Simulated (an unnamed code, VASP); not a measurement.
# Two plane-wave programs on Zr18H2SO36

```
Zr O S H
1.0
    10.79752    0.00000    0.00000
     5.39876    9.35093    0.00000
     0.00000    0.00000   19.90807
Zr O S H
18 36 1 2
Direct
  0.88889 0.22222 0.16248
  0.22222 0.22222 0.16248
  0.55556 0.22222 0.16248
  0.88889 0.55556 0.16248
  0.22222 0.55556 0.16248
  0.55556 0.55556 0.16248
  0.88889 0.88889 0.16248
  0.22222 0.88889 0.16248
  0.55556 0.88889 0.16248
  0.00065 0.99906 0.30519
  0.33325 0.00000 0.30525
  0.66685 0.99917 0.30517
  0.00012 0.33423 0.30523
  0.33244 0.33420 0.30520
  0.66795 0.33139 0.30788
  0.99982 0.66694 0.30485
  0.33311 0.66635 0.30527
  0.66699 0.66656 0.30525
  0.11134 0.44391 0.34528
  0.43600 0.44782 0.34481
  0.78268 0.44749 0.34480
  0.11125 0.77828 0.34530
  0.44447 0.77780 0.34503
  0.77706 0.77830 0.34529
  0.11083 0.11105 0.34540
  0.44480 0.11109 0.34541
  0.78074 0.10537 0.34472
  0.00000 0.00000 0.19938
  0.33333 0.00000 0.19938
  0.66667 0.00000 0.19938
  0.00000 0.33333 0.19938
  0.33333 0.33333 0.19938
  0.66667 0.33333 0.19938
  0.00000 0.66667 0.19938
  0.33333 0.66667 0.19938
  0.66667 0.66667 0.19938
  0.88724 0.22306 0.26887
  0.22250 0.22164 0.26784
  0.55638 0.22312 0.26891
  0.88981 0.55672 0.26739
  0.22002 0.55676 0.26735
  0.55661 0.55342 0.26919
  0.88967 0.88729 0.26754
  0.22233 0.88907 0.26783
  0.55528 0.88908 0.26782
  0.77778 0.77778 0.12558
  0.11111 0.77778 0.12558
  0.44444 0.77778 0.12558
  0.77778 0.11111 0.12558
  0.11111 0.11111 0.12558
  0.44444 0.11111 0.12558
  0.77778 0.44444 0.12558
  0.11111 0.44444 0.12558
  0.44444 0.44444 0.12558
  0.65104 0.36077 0.45396
  0.60665 0.26731 0.46987
  0.78790 0.26570 0.47104
```

Alike in both runs: task single point; functional PBE; dispersion D3(BJ); k mesh 1 × 1 × 1; occupations gaussian, width 0.03 eV; no spin polarisation.

|  | VASP | unnamed code |
| --- | --- | --- |
| version | VASP 6.6.1 | unnamed code |
| potentials or method | VASP PAW PBE potentials, release 64 (Zr_sv, O, S, H) | scalar-relativistic, plane waves, PAW |
| plane-wave cutoff (eV) | 520 | 550 |
| valence electrons in the cell | 440 | 440 |

|  | VASP | unnamed code | unnamed code less VASP |
| --- | --- | --- | --- |
| rms of the force components (eV/Å) | 0.157 | 0.159 | +0.0013 |

Atom by atom the forces differ by 0.017 eV/Å (rms over components).

The k mesh is coarse, so the values compare programs but aren't converged.

Run times:

- unnamed code: 6.3 s of wall time on 8 threads of an Intel Xeon Platinum 8375C (Ice Lake), started by `dft run input.yaml --threads 8 --pin off --max-ram 15360MiB --backend cpu --events-out ev --progress --plain --runs-dir out`.

Each time is that of a single run on a shared host, so it is rough. A time includes anything else that the run computed. The unnamed code was a development build. These times show the scale of the cost.
